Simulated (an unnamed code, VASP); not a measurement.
One calculation of InPd, two programs

```
In Pd
1.0
     3.08823    0.00000    0.00000
     0.00000    3.08823    0.00000
     0.00000    0.00000    3.08823
In Pd
1 1
Direct
  0.50000 0.50000 0.50000
  0.00000 0.00000 0.00000
```

Alike in both runs: task relaxation of cell and atoms; functional r2SCAN; k mesh 6 × 6 × 6; occupations gaussian, width 0.1 eV; no spin polarisation.

|  | VASP | unnamed code |
| --- | --- | --- |
| version | VASP 6.6.1 | unnamed code |
| potentials or method | VASP PAW PBE potentials, release 64 (In_d, Pd), cutoff 600 eV | scalar-relativistic, plane waves, PAW |
| valence electrons in the cell | 23 | 31 |

VASP gave:

* gap on the k mesh at the Fermi level, each at its own relaxed structure (eV): none
* relaxed volume (Å³/atom): 17.53
* relaxed length of the cell vector where the two differ most in proportion (Å): 3.273

**Question.** Estimate the unnamed code's values.

**Answer.** gap on the k mesh at the Fermi level, each at its own relaxed structure (eV): none; relaxed volume (Å³/atom): 17.45; relaxed length of the cell vector where the two differ most in proportion (Å): 3.268.

VASP's potentials were made for PBE, not for r2SCAN. A gap of «none» marks a metal or a gap that the smearing closes. VASP's potentials hold 23 valence electrons a cell and the unnamed code's 31, so a difference there can come from the potentials and not from the codes.

Noted on VASP's run: the volume moved by over 15 %.

How long it took:

- unnamed code: 12 s of wall time on 1 thread of an Arm Neoverse V1, started by `dft run input.yaml --threads 1 --pin off --max-ram 2560MiB --backend cpu --events-out ev --progress --plain --runs-dir out`.

Each run was timed once on a host shared with other jobs, which can slow it. The unnamed code's time covers its whole relaxation, of 5 steps. The unnamed code was a development build. These times show the scale of the cost.
